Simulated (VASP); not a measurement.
# CaGaSiH in VASP: a series of runs

CaGaSiH is run at these levels: PBE; tasks: single point.

Program: VASP 6.6.1. These are calculated values, not measurements. Logs are shortened: lines on timing, memory, paths and dates and some standing lists are left out, and cuts for length are marked.

### 1 The cell of the first run

The cell holds a disordered packing, 4 atoms: a = 4.353 Å, b = 4.260 Å, c = 4.939 Å, α = 86.39°, β = 72.59°, γ = 64.40°.

### 2 Single point, PBE

Input file INCAR:

```
ALGO = Normal
EDIFF = 1E-6
ENCUT = 400
GGA = PE
GGA_COMPAT = F
ISIF = 2
ISMEAR = -1
LASPH = T
LCHARG = F
LREAL = F
LWAVE = F
NBANDS = 22
NELM = 120
PREC = Accurate
SIGMA = 0.1
```

Input file KPOINTS:

```
k-points
0
Gamma
  4 4 3
```

Input file POSCAR:

```
CaGaSiH
1.0
    4.2741250000      0.6317820000      0.5339880000
    1.2864690000      4.0601050000     -0.0919340000
    0.8745700000      0.1592970000      4.8581730000
Ga H Si Ca
1 1 1 1
Direct
    0.8804450952      0.9920813568      0.7573912851
    0.5441513288      0.0824401917      0.2135454577
    0.4483803261      0.6892945052      0.9343133494
    0.8943585769      0.4991448671      0.2817616080
```

Potentials or basis: VASP PAW PBE potentials, release 64 (Ga_d, H, Si, Ca_sv).

Command:

```sh
$ cat potpaw_PBE.64/Ga_d/POTCAR potpaw_PBE.64/H/POTCAR potpaw_PBE.64/Si/POTCAR potpaw_PBE.64/Ca_sv/POTCAR > POTCAR
$ mpirun -np 1 vasp_std > vasp.out
```

OUTCAR:

```text
EDIFF = 1E-6
   ENCUT = 400
   GGA = PE
   ISIF = 2
   ISMEAR = -1
   LASPH = T
   LREAL = F
   NELM = 120
   PREC = Accurate

 ion  position               nearest neighbor table
   1  0.880  0.992  0.757-   3 2.63   3 2.63   3 2.76
   2  0.544  0.082  0.214-
   3  0.448  0.689  0.934-   1 2.63   1 2.63   1 2.76   4 2.80   4 2.91
   4  0.894  0.499  0.282-   3 2.80   3 2.91

  Warning from LATTYP: Got some problem with cell dimensions!
  Tried to take original basis but could not verify dimensions!
  LATTYP: Found a triclinic cell.
 ALAT       =     7.9505089056
 B/A-ratio  =     0.5773649017
 C/A-ratio  =     1.1984570865
 COS(alpha) =     0.0165218059
 COS(beta)  =     0.6489411375
 COS(gamma) =     0.7371176069

  Lattice vectors:

 A1 = (   6.3872110000,  -2.9558380000,  -3.6982630000)
 A2 = (   2.9876560000,  -3.4283230000,   0.6259220000)
 A3 = (   2.5249850000,   0.3131880000,  -9.1823580000)

Analysis of symmetry for initial positions (statically):
=====================================================================
 Subroutine PRICEL returns:
 Original cell was already a primitive cell.

 Routine SETGRP: Setting up the symmetry group for a
 triclinic supercell.

 Subroutine GETGRP returns: Found  1 space group operations
 (whereof  1 operations were pure point group operations)
 out of a pool of  2 trial point group operations.

The static configuration has the point symmetry C_1 .

Analysis of symmetry for dynamics (positions and initial velocities):
=====================================================================
 Subroutine PRICEL returns:
 Original cell was already a primitive cell.

 Routine SETGRP: Setting up the symmetry group for a
 triclinic supercell.

 Subroutine GETGRP returns: Found  1 space group operations
 (whereof  1 operations were pure point group operations)
 out of a pool of  2 trial point group operations.

The dynamic configuration has the point symmetry C_1 .

 Subroutine INISYM returns: Found  1 space group operations
 (whereof  1 operations are pure point group operations),
 and found     1 'primitive' translations

----------------------------------------------------------------------------------------

                                     Primitive cell

  volume of cell :      78.5824

  direct lattice vectors                    reciprocal lattice vectors
     4.274125000  0.631782000  0.533988000     0.251193007 -0.080556149 -0.042578458
     1.286469000  4.060105000 -0.091934000    -0.037976002  0.258295002 -0.001632907
     0.874570000  0.159297000  4.858173000    -0.028328620  0.013742226  0.210487825

  length of vectors
     4.353439582  4.260036028  4.938835198     0.267208056  0.261076907  0.212829706

  position of ions in fractional coordinates (direct lattice)
     0.880445095  0.992081357  0.757391285
     0.544151329  0.082440192  0.213545458
     0.448380326  0.689294505  0.934313349
     0.894358577  0.499144867  0.281761608

  ion indices of the primitive-cell ions
   primitive index   ion index
                 1           1
                 2           2
                 3           3
                 4           4

----------------------------------------------------------------------------------------

 KPOINTS: k-points

Automatic generation of k-mesh.
 Grid dimensions read from file:
 generate k-points for:    4    4    3

 Generating k-lattice:

  Cartesian coordinates                     Fractional coordinates (reciprocal lattice)
     0.062798252 -0.020139037 -0.010644615     0.250000000 -0.000000000  0.000000000
    -0.009494001  0.064573751 -0.000408227    -0.000000000  0.250000000 -0.000000000
    -0.009442873  0.004580742  0.070162608     0.000000000  0.000000000  0.333333333

  Length of vectors
     0.066802014  0.065269227  0.070943235

  Shift w.r.t. Gamma in fractional coordinates (k-lattice)
     0.000000000  0.000000000  0.000000000

 Subroutine IBZKPT returns following result:
 ===========================================

 Found     26 irreducible k-points:

 Following reciprocal coordinates:
            Coordinates               Weight
  0.000000  0.000000  0.000000      1.000000
  0.250000 -0.000000  0.000000      2.000000
  0.500000 -0.000000  0.000000      1.000000
 -0.000000  0.250000  0.000000      2.000000
  0.250000  0.250000  0.000000      2.000000
  0.500000  0.250000  0.000000      2.000000
[... 16 lines left out ...]
  0.000000 -0.250000  0.333333      2.000000
  0.250000 -0.250000  0.333333      2.000000
 [... further k-points ...]
   k-points           NKPTS =     26   k-points in BZ     NKDIM =     26   number of bands    NBANDS=     22
   number of dos      NEDOS =    301   number of ions     NIONS =      4
   total plane-waves  NPLWV =  25088
   dimension x,y,z NGX =    28 NGY =   28 NGZ =   32
   dimension x,y,z NGXF=    56 NGYF=   56 NGZF=   64
   ions per type =               1   1   1   1
   NGX,Y,Z   is equivalent  to a cutoff of  10.69, 10.93, 10.77 a.u.
   NGXF,Y,Z  is equivalent  to a cutoff of  21.38, 21.85, 21.54 a.u.
 SYSTEM =  unknown system
   PREC   = accura    normal or accurate (medium, high low for compatibility)
   ISTART =      0    job   : 0-new  1-cont  2-samecut
   ICHARG =      2    charge: 1-file 2-atom 10-const
   ISPIN  =      1    spin polarized calculation?
   LNONCOLLINEAR =      F non collinear calculations
   LSORBIT =      F    spin-orbit coupling
   LASPH  =      T    aspherical Exc in radial PAW
   ENCUT  =  400.0 eV  29.40 Ry    5.42 a.u.   7.10  6.95  8.05*2*pi/ulx,y,z
   NELM   =    120;   NELMIN=  2; NELMDL= -5     # of ELM steps
   EDIFF  = 0.1E-05   stopping-criterion for ELM
   LREAL  =      F    real-space projection
   EDIFFG = 0.1E-04   stopping-criterion for IOM
   NSW    =      0    number of steps for IOM
   IBRION =     -1    ionic relax: 0-MD 1-quasi-New 2-CG
   NFREE  =      0    steps in history (QN), initial steepest desc. (CG)
   ISIF   =      2    stress and relaxation
   ISYM   =      2    0-nonsym 1-usesym 2-fastsym
   POTIM  = 0.5000    time-step for ionic-motion
   TEBEG  =    0.0;   TEEND  =   0.0 temperature during run
   PSTRESS=    0.0 pullay stress
   NELECT =      28.0000    total number of electrons
   NUPDOWN=      -1.0000    fix difference up-down
   EMIN   =  10.00;   EMAX   =-10.00  energy-range for DOS
   EFERMI =   0.00;   METHOD = LEGACY
   ISMEAR =    -1;   SIGMA  =   0.10  broadening in eV -4-tet -1-fermi 0-gaus
   EFERMI_NEDOS =   21; number of points for ismear=-14 and -15
   IALGO  =     38    algorithm
   IMIX   =      4    mixing-type and parameters
     AMIX     =   0.40;   BMIX     =  1.00
     AMIX_MAG =   1.60;   BMIX_MAG =  1.00
  volume/ion in A,a.u.               =      19.65       132.57
  Fermi-wavevector in a.u.,A,eV,Ry     =   1.160609  2.193232 18.327219  1.347013
  Thomas-Fermi vector in A             =   2.297189
   LORBIT       =      0    0 simple, 1 ext, 2 COOP (PROOUT), +10 PAW based schemes
   GGA     = PE    functional components
   LHFCALC =     F    Hartree Fock is set to
   AEXX    =    0.0000 exact exchange contribution
   IVDW    =     0    specifies the selected vdW correction
   LEPSILON=     F    determine dielectric tensor
   LRPA    =     F    only Hartree local field effects (RPA)
 non-spin polarized calculation
  energy-cutoff  :      400.00
  volume of cell :       78.58
 maximum number of plane-waves:      1441
   NGX = 15   NGY = 13   NGZ = 17

 number of electron      27.9999998 magnetization

 Free energy of the ion-electron system (eV)
  ---------------------------------------------------
  ext. energy  EPLUGINS =         0.00000000
  ---------------------------------------------------
  free energy    TOTEN  =       -13.49674236 eV

  energy without entropy =      -13.45257924  energy(sigma->0) =      -13.47466080

 E-fermi :   3.5934     XC(G=0):  -9.2617

 val. band max:        3.5928181891   @ k =  -0.2500  -0.2500   0.3333
 cond. band min:       3.6121527421   @ k =   0.2500  -0.0000   0.3333
 fundamental gap:      0.0193345529
 Fermi energy:         3.5933766315

 k-point     1 :       0.0000    0.0000    0.0000
  band No.  band energies     occupation
      1     -37.2181      2.00000
      2     -18.3169      2.00000
      3     -18.2326      2.00000
      4     -18.2180      2.00000
      5     -11.0938      2.00000
      6     -11.0824      2.00000
[... 14 lines left out ...]
     21       8.2963      0.00000
     22       9.0716      0.00000

 k-point     2 :       0.2500   -0.0000    0.0000
  band No.  band energies     occupation
      1     -37.2171      2.00000
      2     -18.3157      2.00000
      3     -18.2546      2.00000
      4     -18.2219      2.00000
      5     -11.0899      2.00000
      6     -11.0826      2.00000
[... 14 lines left out ...]
     21       8.4331      0.00000
     22       9.1723      0.00000

 k-point     3 :       0.5000   -0.0000    0.0000
  band No.  band energies     occupation
      1     -37.2161      2.00000
      2     -18.3149      2.00000
      3     -18.2761      2.00000
      4     -18.2258      2.00000
      5     -11.0862      2.00000
      6     -11.0828      2.00000
[... 14 lines left out ...]
     21       8.8560      0.00000
     22       9.6876      0.00000

 k-point     4 :      -0.0000    0.2500    0.0000
  band No.  band energies     occupation
      1     -37.2170      2.00000
      2     -18.3147      2.00000
      3     -18.2430      2.00000
      4     -18.2363      2.00000
      5     -11.0899      2.00000
      6     -11.0821      2.00000
[... 14 lines left out ...]
     21       8.6760      0.00000
     22       9.5489      0.00000

 k-point     5 :       0.2500    0.2500    0.0000
  band No.  band energies     occupation
      1     -37.2167      2.00000
      2     -18.3149      2.00000
      3     -18.2530      2.00000
      4     -18.2307      2.00000
      5     -11.0886      2.00000
      6     -11.0822      2.00000
[... 417 lines left out ...]
 k-point    22 :      -0.2500    0.5000    0.3333
  band No.  band energies     occupation
      1     -37.2154      2.00000
      2     -18.3205      2.00000
      3     -18.2632      2.00000
      4     -18.2463      2.00000
      5     -11.0897      2.00000
      6     -11.0813      2.00000
[... 14 lines left out ...]
     21       8.8110      0.00000
     22       9.3694      0.00000

 k-point    23 :       0.0000   -0.2500    0.3333
  band No.  band energies     occupation
      1     -37.2168      2.00000
      2     -18.3247      2.00000
      3     -18.2421      2.00000
      4     -18.2366      2.00000
      5     -11.0899      2.00000
      6     -11.0811      2.00000
[... 14 lines left out ...]
     21       8.4854      0.00000
     22       9.4754      0.00000

 k-point    24 :       0.2500   -0.2500    0.3333
  band No.  band energies     occupation
      1     -37.2158      2.00000
      2     -18.3212      2.00000
      3     -18.2578      2.00000
      4     -18.2448      2.00000
      5     -11.0864      2.00000
      6     -11.0805      2.00000
[... 14 lines left out ...]
     21       8.7755      0.00000
     22       9.2189      0.00000

 [... further k-points ...]
[... 5 lines left out ...]
  --------------------------------------------------------------------------------------
  -------------------------------------------------------------------------------------
  Total       -2.3066991     -1.0471448     -0.1093510      1.6345850     -1.5803017      0.7549640
  in kB      -47.0301645    -21.3497248     -2.2295047     33.3267582    -32.2200033     15.3925943
  external PRESSURE =     -23.5364647 kB  Pullay stress =       0.0000000 kB

 VOLUME and BASIS-vectors are now :
 -----------------------------------------------------------------------------
  energy-cutoff  :      400.00
  volume of cell :       78.58
      direct lattice vectors                 reciprocal lattice vectors
     4.274125000  0.631782000  0.533988000     0.251193007 -0.080556149 -0.042578458
     1.286469000  4.060105000 -0.091934000    -0.037976002  0.258295002 -0.001632907
     0.874570000  0.159297000  4.858173000    -0.028328620  0.013742226  0.210487825

 POSITION                                       TOTAL-FORCE (eV/Angst)
 -----------------------------------------------------------------------------------
      5.70181      4.70485      4.05848        -0.267632      0.207302      0.648276
      2.61859      0.71252      1.32043         0.142798      0.029772     -0.337277
      3.62031      3.23072      4.71512        -0.002981      0.220300     -0.850035
      4.71116      2.63650      1.80053         0.127815     -0.457374      0.539036
 -----------------------------------------------------------------------------------
    total drift:                               -0.000187      0.001136      0.000438

  FREE ENERGIE OF THE ION-ELECTRON SYSTEM (eV)
  ---------------------------------------------------
  free  energy   TOTEN  =       -13.4967423636 eV

  energy  without entropy=      -13.4525792376  energy(sigma->0) =      -13.47466080
```

Wall time 52 s (1 thread of Intel Xeon 8481C, shared host); peak memory 0.18 GiB.

What came out:

| Property | Result |
| --- | --- |
| Free energy | -13.4967 eV |
| Pressure | -2.4 GPa |
| Largest force | 0.878 eV/Å |
| Band gap on the k mesh | zero (bands 14 and 15 overlap by 0.11 eV) |

Forces on the atoms (eV/Å):
```
Ga  -0.268  0.207  0.648
H    0.143  0.030 -0.337
Si  -0.003  0.220 -0.850
Ca   0.128 -0.457  0.539
```

Caveat: the k points lie up to 0.45 Å⁻¹ apart.

### 3 Single point, PBE

Input file INCAR:

```
SYSTEM = CaGaSiH
PREC = Accurate
ENCUT = 400
EDIFF = 1E-6
ISMEAR = -1
SIGMA = 0.1
LREAL = .False.
LASPH = .True.
NELM = 120
ALGO = Normal
ISIF = 2
LWAVE = .False.
LCHARG = .True.
GGA = PE
LELF = .True.
LVHAR = .True.
NBANDS = 22
GGA_COMPAT = .False.
```

Input file KPOINTS:

```
regular mesh
0
Gamma
  4 4 3
  0 0 0
```

Input file POSCAR:

```
CaGaSiH
1.0
    4.2746680000      0.6318620000      0.5340550000
    1.2866320000      4.0606210000     -0.0919450000
    0.8746810000      0.1593170000      4.8587910000
Ga H Si Ca
1 1 1 1
Direct
    0.8764482881      0.9946139181      0.7645603991
    0.5547249717      0.1155150414      0.2368332751
    0.4490513790      0.6881319811      0.9436615324
    0.8947420364      0.4852177332      0.2699912151
```

Potentials or basis: VASP PAW PBE potentials, release 64 (Ga_d, H, Si, Ca_sv).

Command:

```sh
$ cat potpaw_PBE.64/Ga_d/POTCAR potpaw_PBE.64/H/POTCAR potpaw_PBE.64/Si/POTCAR potpaw_PBE.64/Ca_sv/POTCAR > POTCAR
$ mpirun -np 1 vasp_std > vasp.out
```

Run time: 51 s. Hardware: 1 thread of Intel Xeon 8481C, shared host; peak memory 0.18 GiB.

It converged, with:

| Quantity | Value |
| --- | --- |
| Free energy | -13.4413 eV |
| Pressure | -2.3 GPa |
| Largest force | 1.359 eV/Å |
| Band gap on the k mesh | zero (bands 14 and 15 overlap by 0.11 eV) |

Forces in eV/Å, atoms in the order of the input:
```
Ga  -0.314  0.108  0.647
H    0.210  0.008 -0.224
Si  -0.263  0.310 -1.297
Ca   0.367 -0.425  0.874
```

Stress tensor (GPa, compression positive):
```
-4.29  3.33  2.62
 3.33 -2.89 -2.87
 2.62 -2.87  0.16
```

Levels at points of the mesh, in eV from the Fermi level:
| k point | band 11 | band 12 | band 13 | band 14 | band 15 | band 16 | band 17 | band 18 |
| --- | --- | --- | --- | --- | --- | --- | --- | --- |
| (0.00, 0.00, 0.00) | -3.10 | -2.11 | -0.87 | -0.31 | 0.64 | 1.42 | 2.46 | 2.71 |
| (0.50, 0.00, 0.00) | -6.21 | -2.75 | -1.25 | -1.14 | 0.87 | 2.61 | 3.12 | 3.39 |
| (0.00, 0.50, 0.00) | -6.22 | -2.30 | -1.43 | -0.87 | 0.31 | 1.09 | 3.63 | 3.78 |
| (0.50, 0.50, 0.00) | -6.20 | -2.92 | -1.76 | -0.92 | 0.19 | 1.00 | 3.65 | 4.04 |

Caveat: the k points lie up to 0.45 Å⁻¹ apart.

The gap in the log of VASP goes by the Fermi energy; the results here count the filled bands.